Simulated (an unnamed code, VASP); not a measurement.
One calculation of Be3Cd2O3, two programs

INCAR

```
PREC     = Accurate       # precision mode
ENCUT    = 700            # plane-wave cutoff, eV
EDIFF    = 1E-6           # SCF threshold, eV
ISMEAR   = 0              # smearing method
SIGMA    = 0.1            # smearing width, eV
LREAL    = F              # projectors in reciprocal space
LASPH    = T              # aspherical terms in the spheres
NELM     = 120            # most SCF steps
ALGO     = Normal         # electronic algorithm
ISIF     = 2              # what is computed and relaxed
LWAVE    = F              # write WAVECAR
LCHARG   = F              # write CHGCAR
GGA      = PE             # functional
NBANDS   = 42             # bands
GGA_COMPAT= F
```

Contents of KPOINTS:

```
Automatic mesh
0
Gamma
  6 6 1
```

The input POSCAR:

```
Be3Cd2O3
1.0
    2.7447640837      0.0000000000      0.0000000000
   -1.3723820419      2.3770354239      0.0000000000
    0.0000000000      0.0000000000     17.5959240471
Be Cd O
3 2 3
Direct
    0.3333333333      0.6666666667      0.4348519719
    0.6666666667      0.3333333333      0.5650784267
    0.3333333333      0.6666666667      0.9999346127
    0.0000000000      0.0000000000      0.2157520421
    0.0000000000      0.0000000000      0.7840793272
    0.6666666667      0.3333333333      0.4321387623
    0.3333333333      0.6666666667      0.5683578873
    0.6666666667      0.3333333333      0.9998069699
```

Input for the unnamed code:

```yaml
crystal:
  lattice:
    - [2.7447640837, 0.0, 0.0]
    - [-1.3723820419, 2.3770354239, 0.0]
    - [0.0, 0.0, 17.5959240471]
  atoms:
    - { symbol: Be, position: [0.3333333333, 0.6666666667, 0.4348519719] }
    - { symbol: Be, position: [0.6666666667, 0.3333333333, 0.5650784267] }
    - { symbol: Be, position: [0.3333333333, 0.6666666667, 0.9999346127] }
    - { symbol: Cd, position: [0.0, 0.0, 0.2157520421] }
    - { symbol: Cd, position: [0.0, 0.0, 0.7840793272] }
    - { symbol: O, position: [0.6666666667, 0.3333333333, 0.4321387623] }
    - { symbol: O, position: [0.3333333333, 0.6666666667, 0.5683578873] }
    - { symbol: O, position: [0.6666666667, 0.3333333333, 0.9998069699] }
basis:
  ecutwfc: 420
kpoints:
  mp_grid: { grid: [6, 6, 1] }
hamiltonian:
  xc: pbe
scf:
  occupations: { method: gaussian, width: 0.1 }
  lower_state_search: "off"
output:
  forces: true
  stress: true
  eigenvalues: true
```

Alike in both runs: task single point; functional PBE; k mesh 6 × 6 × 1; occupations gaussian, width 0.1 eV; no spin polarisation.

|  | VASP | unnamed code |
| --- | --- | --- |
| version | VASP 6.6.1 | unnamed code |
| potentials or method | VASP PAW PBE potentials, release 64 (Be, Cd_sv_GW, O) | scalar-relativistic, plane waves, PAW |
| plane-wave cutoff (eV) | 700 | 420 |
| valence electrons in the cell | 64 | 64 |

The unnamed code gave:

```
gap on the k mesh at the Fermi level (eV)                     : none
pressure (GPa)                                                : 1.8
traceless stress, the component that is largest in VASP (GPa) : -1.52
rms of the force components (eV/Å)                            : 0.017
```

**Question.** Which values does VASP return?

**Answer.** gap on the k mesh at the Fermi level (eV): none; pressure (GPa): 1.7; traceless stress, the component that is largest in VASP (GPa): -1.64; rms of the force components (eV/Å): 0.016.

Atom by atom the forces differ by 0.003 eV/Å (rms over components). A gap of «none» marks a metal or a gap that the smearing closes. The functional is the same, so the differences come from potentials, cutoffs and numerics.

The k mesh is coarse, so the values compare programs but aren't converged.

Run times:

- unnamed code: 4.2 s of wall time on 1 thread of an Intel Xeon at 2.7 GHz, started by `dft run input.yaml --threads 1 --pin off --max-ram 2560MiB --backend cpu --events-out ev --progress --plain --runs-dir out`.

Each time is that of a single run on a host shared with other jobs, which can slow it. A time includes anything else that the run computed. The unnamed code was a development build. These times show the scale of the cost.
